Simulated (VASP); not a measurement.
Co: single point with PBEsol

Co:

```
Co
1.0
     3.95506    0.00000    0.00000
    -1.97753    3.42518    0.00000
     0.00000    0.00000    2.42247
Co
3
Direct
  0.00000 0.00000 0.00000
  0.33333 0.66667 0.50000
  0.66667 0.33333 0.50000
```

This isn't the form of Co at room conditions, which is hcp.

```
Program             : VASP 6.6.1
Task                : single point
Functional          : PBEsol
Potentials or basis : VASP PAW PBE potentials, release 64 (Co)
Cutoff              : 520 eV
k mesh              : 11 × 11 × 15
Occupations         : fermi-dirac, width 0.1 eV
Spin                : no spin polarisation
```

| Property | Result |
| --- | --- |
| Pressure | -17.8 GPa |
| Band gap on the k mesh | zero (an odd number of electrons rules out a gap without spin polarisation) |

Stress tensor (GPa, compression positive):
```
-18.23   0.00   0.00
  0.00 -18.23   0.00
  0.00   0.00 -16.87
```

Levels at points of the mesh, in eV from the Fermi level:
```
           k point  band 11  band 12  band 13  band 14  band 15  band 16  band 17  band 18
(0.00, 0.00, 0.00)    -0.90    -0.90    -0.87    -0.87     0.42     0.42     6.79     6.79
```

Wall time 53 s on 1 thread of Intel(R) Xeon(R) 6975P-C (Granite Rapids), on a shared host, peak memory 0.19 GiB.

Caveat: the cell stands under tension; the PAW data sets were made with another functional, which shifts forces and pressure a little; the run has no spin polarisation. Spin polarisation is off, so any magnetic state and its effect on volume and gap are missing.
